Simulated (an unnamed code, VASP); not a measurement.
CdSe in VASP and in the unnamed code

```xyz
2
Lattice="0.0000 3.0703 3.0703 3.0703 0.0000 3.0703 3.0703 3.0703 0.0000" Properties=species:S:1:pos:R:3 pbc="T T T"
Cd    0.0891   -0.0114   -0.0054
Se    4.6054    4.6054    4.6054
```

Change from the starting cell: one atom moved.

Alike in both runs: task single point; functional PBE; k mesh 10 × 10 × 10; occupations gaussian, width 0.05 eV; no spin polarisation.

|  | VASP | unnamed code |
| --- | --- | --- |
| version | VASP 6.6.1 | unnamed code |
| potentials or method | VASP PAW PBE potentials, release 64 (Cd, Se) | scalar-relativistic, plane waves, PAW |
| plane-wave cutoff (eV) | 520 | 420 |
| valence electrons in the cell | 18 | 36 |

|  | VASP | unnamed code | unnamed code less VASP |
| --- | --- | --- | --- |
| gap on the k mesh at the Fermi level (eV) | 0.52 | 0.52 | +0.001 |
| least direct gap on the mesh (eV) | 0.52 | 0.52 | +0.001 |
| pressure (GPa) | 1.7 | 1.4 | -0.28 |
| traceless stress, the component that is largest in VASP (GPa) | -1.50 | -1.44 | +0.063 |
| rms of the force components (eV/Å) | 0.238 | 0.231 | -0.0069 |

Atom by atom the forces differ by 0.007 eV/Å (rms over components). With one functional, cell and mesh, what is left measures potentials, basis and numerics. VASP's potentials hold 18 valence electrons a cell and the unnamed code's 36, so a difference there can come from the potentials and not from the codes.

Time and hardware:

|  | VASP | unnamed code |
| --- | --- | --- |
| wall time | not given | 103 s |
| run on | 1 core | 1 thread |
| processor | AMD EPYC 7R13 (Zen 3) | not recorded |
| launch command | `mpirun -np 1 vasp_std > vasp.out` | `dft run input.yaml --threads 1 --pin off --max-ram 1331MiB --backend cpu --events-out ev --progress --plain --runs-dir out` |

Each run was timed once on a shared host, so it is rough. A run may also have computed things that aren't shown. The unnamed code was a development build.
